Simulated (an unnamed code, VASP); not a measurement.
Two plane-wave programs on MgSi3N

```xyz
5
Lattice="2.6663 -3.1393 0.0000 2.6663 3.1393 0.0000 0.0000 0.0000 4.5969" Properties=species:S:1:pos:R:3 pbc="T T T"
Mg    0.0000    0.0000    2.2985
Si    2.6663   -1.5635    0.0000
Si    2.6663    1.5635    0.0000
Si    0.0000    0.0000    0.0000
N     2.6663    0.0000    0.0000
```

Alike in both runs: task relaxation of cell and atoms; functional PBE; k mesh 4 × 4 × 4; occupations gaussian, width 0.1 eV; no spin polarisation.

|  | VASP | unnamed code |
| --- | --- | --- |
| version | VASP 6.6.1 | unnamed code |
| potentials or method | VASP PAW PBE potentials, release 64 (Mg, Si, N), cutoff 600 eV | scalar-relativistic, plane waves, PAW |
| valence electrons in the cell | 19 | 27 |

The unnamed code gave:

```
gap on the k mesh at the Fermi level, each at its own relaxed structure (eV) : none
relaxed volume (Å³/atom)                                                     : 20.13
relaxed cell length with the largest relative difference (Å)                 : 5.174
```

Q: Which values does VASP return?

A: gap on the k mesh at the Fermi level, each at its own relaxed structure (eV): none; relaxed volume (Å³/atom): 20.02; relaxed cell length with the largest relative difference (Å): 5.160.

A gap of «none» marks a metal or a gap that the smearing closes. VASP's potentials hold 19 valence electrons a cell and the unnamed code's 27, so a difference there can come from the potentials and not from the codes.

The k mesh is coarse, so the values compare programs but aren't converged. Noted on VASP's run: the volume moved by over 15 %.

How long it took:

- unnamed code: 29 s of wall time on 1 thread of an Intel Xeon at 2.7 GHz, started by `dft run input.yaml --threads 1 --pin off --max-ram 2560MiB --backend cpu --events-out ev --progress --plain --runs-dir out`.

Each time is that of a single run on a host shared with other jobs, which can slow it. The unnamed code's time covers its whole relaxation, of 14 steps. The unnamed code was a development build. These times show the scale of the cost.
